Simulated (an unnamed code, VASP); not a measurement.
# Re in VASP and in the unnamed code

```
Re
1.0
     0.00000    2.79694    2.79694
     2.79694    0.00000    2.79694
     2.79694    2.79694    0.00000
Re
2
Direct
  0.00000 0.00000 0.00000
  0.25000 0.25000 0.25000
```

Alike in both runs: functional PBEsol; k mesh 18 × 18 × 18; occupations gaussian, width 0.1 eV; no spin polarisation.

The unnamed code relaxed the structure, and its values are those at the end. VASP's run is a single point on that final structure, the one shown.

|  | VASP | unnamed code |
| --- | --- | --- |
| version | VASP 6.6.1 | unnamed code |
| potentials or method | VASP PAW PBE potentials, release 64 (Re_sv_GW) | scalar-relativistic, plane waves, PAW |
| plane-wave cutoff (eV) | 560 | 420 |
| valence electrons in the cell | 30 | 30 |

```csv
,VASP,unnamed code,unnamed code less VASP
gap on the k mesh at the Fermi level (eV),none,none,-
pressure (GPa),-2.2,0.0,+2.24
```

VASP's potentials were made for PBE, not for PBEsol. A gap of «none» marks a metal or a gap that the smearing closes. The functional is the same, so the differences come from potentials, cutoffs and numerics.

Neither program's run includes spin-orbit coupling.
